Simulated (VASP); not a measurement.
# Si4B (Pm-3m) in VASP: a series of runs, part 2 of 2

VASP 6.6.1. Earlier steps stand in the parts before.

### Step 3. Single point, PBE

This run uses another cell than the first one, of 18.71 Å³/atom.

Input file INCAR:

```
ALGO = Normal ; EDIFF = 1E-6
ENCUT = 500 ; GGA = PE
GGA_COMPAT = F ; ISIF = 2
ISMEAR = 0 ; LASPH = T
LCHARG = F ; LREAL = F
LWAVE = F ; NBANDS = 18
NELM = 120 ; PREC = Accurate
SIGMA = 0.1
```

Input file KPOINTS:

```
k-points
0
Gamma
  8 8 8
```

Input file POSCAR:

```
Si4B
1.0
    4.5396751275      0.0000000000      0.0000000000
    0.0000000000      4.5396751275      0.0000000000
    0.0000000000      0.0000000000      4.5396751275
Si B
4 1
Direct
    0.5000000000      0.5000000000      0.5000000000
    0.0000000000      0.5000000000      0.5000000000
    0.5000000000      0.0000000000      0.5000000000
    0.5000000000      0.5000000000      0.0000000000
    0.0000000000      0.0000000000      0.0000000000
```

Potentials or basis: VASP PAW PBE potentials, release 64 (Si, B).

Run with:

```sh
$ cat potpaw_PBE.64/Si/POTCAR potpaw_PBE.64/B/POTCAR > POTCAR
$ mpirun -np 1 vasp_std > vasp.out
```

OUTCAR:

```text
EDIFF = 1E-6
   ENCUT = 500
   GGA = PE
   ISIF = 2
   ISMEAR = 0
   LASPH = T
   LREAL = F
   NELM = 120
   PREC = Accurate

 ion  position               nearest neighbor table
   1  0.500  0.500  0.500-   2 2.27   3 2.27   4 2.27   4 2.27   3 2.27   2 2.27
   2  0.000  0.500  0.500-   1 2.27   1 2.27
   3  0.500  0.000  0.500-   1 2.27   1 2.27
   4  0.500  0.500  0.000-   1 2.27   1 2.27
   5  0.000  0.000  0.000-
[... 707 lines left out ...]
  Direction    XX          YY          ZZ          XY          YZ          ZX
  --------------------------------------------------------------------------------------
  -------------------------------------------------------------------------------------
  Total       -0.0414929     -0.0414929     -0.0414929     -0.0000000     -0.0000000     -0.0000000
  in kB       -0.7105760     -0.7105760     -0.7105760     -0.0000000     -0.0000000     -0.0000000
  external PRESSURE =      -0.7105760 kB  Pullay stress =       0.0000000 kB

 VOLUME and BASIS-vectors are now :
 -----------------------------------------------------------------------------
  energy-cutoff  :      500.00
  volume of cell :       93.56
      direct lattice vectors                 reciprocal lattice vectors
     4.539675127  0.000000000  0.000000000     0.220280080  0.000000000  0.000000000
     0.000000000  4.539675127  0.000000000     0.000000000  0.220280080  0.000000000
     0.000000000  0.000000000  4.539675127     0.000000000  0.000000000  0.220280080

 POSITION                                       TOTAL-FORCE (eV/Angst)
 -----------------------------------------------------------------------------------
      2.26984      2.26984      2.26984         0.000000      0.000000      0.000000
      0.00000      2.26984      2.26984         0.000000      0.000000      0.000000
      2.26984      0.00000      2.26984         0.000000      0.000000      0.000000
      2.26984      2.26984      0.00000         0.000000      0.000000      0.000000
      0.00000      0.00000      0.00000         0.000000      0.000000      0.000000
 -----------------------------------------------------------------------------------
    total drift:                               -0.000000      0.000000      0.000000

  FREE ENERGIE OF THE ION-ELECTRON SYSTEM (eV)
  ---------------------------------------------------
  free  energy   TOTEN  =       -20.2474066707 eV

  energy  without entropy=      -20.2424702235  energy(sigma->0) =      -20.24493845
```

Wall time 69 s (1 thread of Intel Xeon 8481C, shared host); peak memory 0.21 GiB.

Results:

```
Free energy            : -20.2474 eV
Pressure               : -0.1 GPa
Band gap on the k mesh : zero (an odd number of electrons rules out a gap without spin polarisation)
```

Caveat: an odd number of electrons without spin polarisation forces a metal; a magnetic or distorted state may lie lower.

### Step 4. Single point, PBE

This run uses another cell than the first one, of 18.88 Å³/atom.

Input file INCAR:

```
  PREC = Accurate
  ENCUT = 500
  EDIFF = 1E-6
  ISMEAR = 0
  SIGMA = 0.1
  LREAL = F
  LASPH = T
  NELM = 120
  ALGO = Normal
  ISIF = 2
  LWAVE = F
  LCHARG = F
  GGA = PE
  NBANDS = 18
  GGA_COMPAT = F
```

Input file KPOINTS:

```
Automatic mesh
0
Gamma
  4 4 4
```

Changes to POSCAR since step 3:

```diff
@@ -2,5 +2,5 @@
 1.0
-    4.5396751275      0.0000000000      0.0000000000
-    0.0000000000      4.5396751275      0.0000000000
-    0.0000000000      0.0000000000      4.5396751275
+    4.5536264031      0.0000000000      0.0000000000
+    0.0000000000      4.5536264031      0.0000000000
+    0.0000000000      0.0000000000      4.5536264031
 Si B
```

Run with:

```sh
$ cat potpaw_PBE.64/Si/POTCAR potpaw_PBE.64/B/POTCAR > POTCAR
$ mpirun -np 1 vasp_std > vasp.out
```

Wall time 13 s (1 thread of Intel Xeon 8481C, shared host); peak memory 0.2 GiB.

The run converged. Its results:

```yaml
Free_energy: -20.2011 eV
Pressure: 0.3 GPa
Band_gap_on_the_k_mesh: zero (an odd number of electrons rules out a gap without spin polarisation)
```

Levels at points of the mesh, in eV from the Fermi level:
| k point | band 7 | band 8 | band 9 | band 10 | band 11 | band 12 |
| --- | --- | --- | --- | --- | --- | --- |
| (0.00, 0.00, 0.00) | -5.19 | 0.50 | 0.52 | 0.52 | 0.52 | 2.18 |
| (0.50, 0.00, 0.00) | -3.27 | -1.30 | -1.30 | 0.36 | 1.57 | 2.33 |
| (0.50, 0.50, 0.00) | -0.77 | -0.49 | -0.49 | -0.23 | -0.23 | 0.72 |
| (0.50, 0.50, 0.50) | -3.75 | -3.75 | 2.03 | 2.03 | 3.78 | 3.78 |

Caveat: an odd number of electrons without spin polarisation forces a metal; a magnetic or distorted state may lie lower.

### Step 5. Relaxation of cell and atoms, PBE

This run uses another cell than the first one, of 18.88 Å³/atom.

Input file INCAR:

```
PREC = Accurate ; ENCUT = 500
EDIFF = 1E-7 ; ISMEAR = 0
SIGMA = 0.1 ; LREAL = False
LASPH = True ; NELM = 120
ALGO = Normal ; ISIF = 3
LWAVE = False ; LCHARG = False
GGA = PE ; IBRION = 2
NSW = 100 ; EDIFFG = -0.01
GGA_COMPAT = False ; NELMIN = 4
```

Input file KPOINTS:

```
Automatic mesh
0
Gamma
  8 8 8
```

POSCAR is that of step 4.

Run with:

```sh
$ cat potpaw_PBE.64/Si/POTCAR potpaw_PBE.64/B/POTCAR > POTCAR
$ mpirun -np 1 vasp_std > vasp.out
```

Wall time 41 s (1 thread of Intel Xeon 8481C, shared host); peak memory 0.22 GiB.

Results (log left out):

```yaml
Free_energy: -20.2475 eV
Relaxed_volume: 18.67 Å³/atom
Relaxed_cell: a = 4.536 Å, b = 4.536 Å, c = 4.536 Å, α = 90.00°, β = 90.00°, γ = 90.00°
Space_group_after_relaxing_to_0.1_Å: Pm-3m (No. 221)
Energy_gained_by_relaxing: 0.4 meV/atom
Ionic_steps: 2
Pressure_after_relaxing: 0.1 GPa
Band_gap_on_the_k_mesh: zero (an odd number of electrons rules out a gap without spin polarisation)
```

Step by step:
```tsv
step	energy change (eV)	largest force (eV/Å)	pressure (GPa)	volume (Å³)
1	0.0000	0.0000	-0.67	94.42
2	-0.0020	0.0000	0.08	93.34
```

Final structure:
```yaml
crystal:
  lattice:
    - [4.53623, 0.00000, 0.00000]
    - [0.00000, 4.53623, 0.00000]
    - [0.00000, 0.00000, 4.53623]
  atoms:
    - { symbol: Si, position: [0.50000, 0.50000, 0.50000] }
    - { symbol: Si, position: [0.00000, 0.50000, 0.50000] }
    - { symbol: Si, position: [0.50000, 0.00000, 0.50000] }
    - { symbol: Si, position: [0.50000, 0.50000, 0.00000] }
    - { symbol: B, position: [0.00000, 0.00000, 0.00000] }
```

Levels at points of the mesh, in eV from the Fermi level:
```tsv
k point	band 6	band 7	band 8	band 9	band 10	band 11	band 12	band 13
(0.00, 0.00, 0.00)	-5.50	-5.35	0.38	0.39	0.39	0.39	2.05	2.05
(0.50, 0.00, 0.00)	-4.35	-3.49	-1.46	-1.46	0.20	1.43	2.21	2.29
(0.50, 0.50, 0.00)	-3.92	-0.89	-0.62	-0.62	-0.42	-0.42	0.65	1.61
(0.50, 0.50, 0.50)	-3.93	-3.93	-3.93	1.77	1.77	3.72	3.72	3.72
```

Caveat: an odd number of electrons without spin polarisation forces a metal; a magnetic or distorted state may lie lower.

### Step 6. The runs side by side

```tsv
task	cell	k mesh	gap on the mesh (eV)	pressure (GPa)	relaxed volume (Å³/atom)
relaxation of cell and atoms	relaxed from a = 3.999 Å, 5 atoms	4 × 4 × 4	none	0.2	18.91
single point	a = 4.540 Å, 5 atoms	8 × 8 × 8	none	-0.1	-
single point	a = 4.554 Å, 5 atoms	4 × 4 × 4	none	0.3	-
relaxation of cell and atoms	relaxed from a = 4.554 Å, 5 atoms	8 × 8 × 8	none	0.1	18.67
```

Alike in all rows: level PBE; potentials or basis VASP PAW PBE potentials, release 64 (Si, B); no spin polarisation; cutoff (eV) 500; smearing gaussian 0.1 eV.

Caveats: some runs use coarse meshes; an odd number of electrons without spin polarisation forces a metal; a magnetic or distorted state may lie lower; the volume moved by over 15 % at a fixed basis, so the end points are rough (at least some runs).

Absolute energies hang on the potentials; compare differences alone.
